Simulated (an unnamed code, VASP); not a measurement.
**Be: VASP beside the unnamed code**

```
Be
1.0
     0.00000    1.55332    1.55332
     1.55332    0.00000    1.55332
     1.55332    1.55332    0.00000
Be
1
Direct
  0.00000 0.00000 0.00000
```

Change from the starting cell: volume scaled by 1, crystal datasets.

Alike in both runs: task single point; functional LDA; k mesh 21 × 21 × 21; occupations fermi-dirac, width 0.05 eV; no spin polarisation.

|  | VASP | unnamed code |
| --- | --- | --- |
| version | VASP 6.6.1 | unnamed code |
| potentials or method | VASP PAW LDA potentials, release 64 (Be), cutoff 600 eV | all-electron PAW with datasets made for the crystal, scalar-relativistic |

VASP gave:

| Quantity | Value |
| --- | --- |
| pressure (GPa) | 0.5 |

**Question.** Estimate the unnamed code's values.

**Answer.** Pressure (GPa): -0.1.

LDA's correlation is that of Perdew and Zunger in VASP and of Perdew and Wang (1992) in the unnamed code. The unnamed code ran all-electron here, and VASP with PAW potentials.

Time and hardware:

- unnamed code: 3.4 s of wall time on 1 thread of an Arm Neoverse V1, started by `dft run input.yaml --threads 1 --pin off --max-ram 2048MiB --backend cpu --events-out ev --progress --plain --runs-dir out`.

Each time is that of a single run on a host shared with other jobs, which can slow it. A run may also have computed things that aren't shown. The unnamed code was a development build. These times show the scale of the cost.
